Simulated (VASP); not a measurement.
# Ga3Cl: relaxation of cell and atoms with PBE

Ga3Cl:

```
CELL_PARAMETERS angstrom
4.55000 0.00000 0.00000
0.00000 4.55000 0.00000
0.00000 0.00000 4.55000
ATOMIC_POSITIONS crystal
Cl 0.00000 0.00000 0.00000
Ga 0.00000 0.50000 0.50000
Ga 0.50000 0.00000 0.50000
Ga 0.50000 0.50000 0.00000
```

```json
{"Program": "VASP 6.6.1", "Task": "relaxation of cell and atoms", "Functional": "PBE", "Potentials or basis": "VASP PAW PBE potentials, release 64 (Cl, Ga_d)", "Cutoff": "500 eV", "k mesh": "5 × 5 × 5", "Occupations": "fermi-dirac, width 0.1 eV", "Spin": "no spin polarisation", "Dipole correction": "no", "Further INCAR settings": "ALGO = Normal; EDIFF = 1e-07; IBRION = 2; EDIFFG = -0.01; NSW = 60; ISIF = 3"}
```

```json
{"Relaxed volume": "22.36 Å³/atom", "Relaxed cell": "a = 4.472 Å, b = 4.472 Å, c = 4.472 Å, α = 90.00°, β = 90.00°, γ = 90.00°", "Space group after relaxing (to 0.1 Å)": "Pm-3m (No. 221)", "Energy gained by relaxing": "5.0 meV/atom", "Ionic steps": "3", "Pressure after relaxing": "0.1 GPa", "Band gap on the k mesh": "zero (bands 23 and 24 overlap by 0.43 eV)"}
```

The path:
```csv
step,energy change (eV),largest force (eV/Å),pressure (GPa),volume (Å³)
1,0.0000,0.0000,-1.36,94.20
2,-0.0167,0.0000,-0.61,91.49
3,-0.0202,0.0000,0.06,89.43
```

Final structure:
```xyz
4
Lattice="4.4719 0.0000 0.0000 0.0000 4.4719 0.0000 0.0000 0.0000 4.4719" Properties=species:S:1:pos:R:3 pbc="T T T"
Cl    0.0000    0.0000    0.0000
Ga    0.0000    2.2360    2.2360
Ga    2.2360    0.0000    2.2360
Ga    2.2360    2.2360    0.0000
```

Levels at points of the mesh, in eV from the Fermi level:
```
           k point  band 20  band 21  band 22  band 23  band 24  band 25  band 26  band 27
(0.00, 0.00, 0.00)    -4.92    -2.99    -2.99     0.23     0.23     0.23     4.30     4.30
```

It took 86 s on 1 thread of Intel(R) Xeon(R) Processor (Emerald Rapids), on a shared host, peak memory 0.21 GiB.
